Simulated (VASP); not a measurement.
Crystal: CdSb2C.

```
Cd C Sb
1.0
     4.00296    0.00000    0.00000
    -2.00148    3.46666    0.00000
     0.00000    0.00000    6.53683
Cd C Sb
1 1 2
Cartesian
  0.0000 2.3111 0.0000
  2.0015 1.1556 3.2684
  0.0000 2.3111 2.4513
  2.0015 1.1556 5.7197
```

* Program: VASP 6.6.1
* Task: relaxation of cell and atoms
* Functional: PBE
* Potentials or basis: VASP PAW PBE potentials, release 64 (Cd, C, Sb)
* Cutoff: 600 eV
* k mesh: 6 × 6 × 4
* Occupations: fermi-dirac, width 0.02 eV
* Spin: no spin polarisation

At the start: pressure 13.9 GPa; volume 22.68 Å³/atom.

Problem. Where does the relaxation end?

Solution. Over 20 steps the energy falls by 520.8 meV/atom and the volume is 24.72 Å³/atom (+9.0 %); space group P3m1 (No. 156, to 0.1 Å) before and after.

The path:
| step | energy change (eV) | largest force (eV/Å) | pressure (GPa) | volume (Å³) |
| --- | --- | --- | --- | --- |
| 1 | 0.0000 | 4.5038 | 13.93 | 90.71 |
| 2 | -1.2782 | 1.5248 | -5.53 | 119.13 |
| 3 | -1.3624 | 1.9555 | -3.19 | 111.54 |
| 4 | -1.6759 | 1.0307 | -1.32 | 106.40 |
| 5 | -1.7205 | 0.7310 | 0.22 | 103.93 |
| 6 | -1.8856 | 0.9533 | 0.72 | 101.49 |
| 7 | -1.9369 | 1.1648 | 2.28 | 97.93 |
| 8 | -2.0158 | 0.6506 | -1.63 | 102.47 |
| 9 | -2.0238 | 0.7631 | -0.85 | 101.35 |
| 10 | -2.0721 | 0.4241 | -0.20 | 99.64 |
| 11 | -2.0725 | 0.4640 | -0.13 | 99.49 |
| 12 | -2.0815 | 0.0902 | -0.04 | 98.66 |
| 13 | -2.0818 | 0.0809 | -0.06 | 98.78 |
| 14 | -2.0824 | 0.0413 | 0.06 | 98.63 |
| 15 | -2.0827 | 0.0324 | 0.18 | 98.48 |
| 16 | -2.0831 | 0.0268 | 0.10 | 98.65 |
| 17 | -2.0833 | 0.0178 | -0.02 | 98.92 |
| 18 | -2.0834 | 0.0090 | 0.01 | 98.88 |
| 19 | -2.0834 | 0.0105 | 0.01 | 98.87 |
| 20 | -2.0834 | 0.0035 | 0.00 | 98.89 |

Final structure:
```
CELL_PARAMETERS angstrom
3.92920 0.00000 0.00000
-1.96460 3.40279 0.00000
0.00000 0.00000 7.39628
ATOMIC_POSITIONS crystal
Cd 0.33333 0.66667 0.03303
C 0.66667 0.33333 0.50180
Sb 0.33333 0.66667 0.41483
Sb 0.66667 0.33333 0.80034
```

The PBE cell relaxation behind this (4 atoms in its input) took 3.9 min of wall time on one MPI rank of Intel Xeon 6975P-C (Granite Rapids). Launch command: `mpirun -np 1 vasp_std > vasp.out`. The host was shared with other jobs.
